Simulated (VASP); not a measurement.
Input of a VASP 6.6.1 run:

File INCAR:

```
ALGO     = Normal         # electronic algorithm
EDIFF    = 1E-6           # SCF threshold, eV
ENCUT    = 500            # plane-wave cutoff, eV
GGA      = CA             # functional
GGA_COMPAT= False        
ISIF     = 2              # what is computed and relaxed
ISMEAR   = 1              # smearing method
LASPH    = True           # aspherical terms in the spheres
LCHARG   = False          # write CHGCAR
LREAL    = False          # projectors in reciprocal space
LWAVE    = False          # write WAVECAR
NBANDS   = 18             # bands
NELM     = 120            # most SCF steps
PREC     = Accurate       # precision mode
SIGMA    = 0.15           # smearing width, eV
```

File KPOINTS:

```
k-points
0
Gamma
  13 13 7
```

The input POSCAR:

```
Au
1.0
    2.9196900000      0.0000000000      0.0000000000
   -1.5553013916      2.4709567534      0.0000000000
    0.0000000000      0.0000000000      4.8931700000
Au
2
Direct
    0.6653280000      0.3346720000      0.2500000000
    0.3346720000      0.6653280000      0.7500000000
```

Potentials or basis: VASP PAW LDA potentials, release 64 (Au).

Command:

```sh
$ cat potpaw_LDA.64/Au/POTCAR > POTCAR
$ mpirun -np 1 vasp_std > vasp.out
```

What does it give for the band gap on the k mesh?

Zero (bands 11 and 12 overlap by 5.76 eV).

Predict the pressure.

-9.4 GPa.

Predict the largest force.

0.012 eV/Å.

Stress tensor (GPa, compression positive):
```
-10.14   1.72   0.00
  1.72  -7.98   0.00
  0.00   0.00 -10.02
```

Caveat: the cell stands under tension; spin-orbit coupling is left out, which moves the levels of the heavy elements.

Cost: the LDA single point behind this (2 atoms in its input) took 48 s (wall time) on one MPI rank of Intel Xeon (Emerald Rapids). The host was shared with other jobs, which can slow a run.
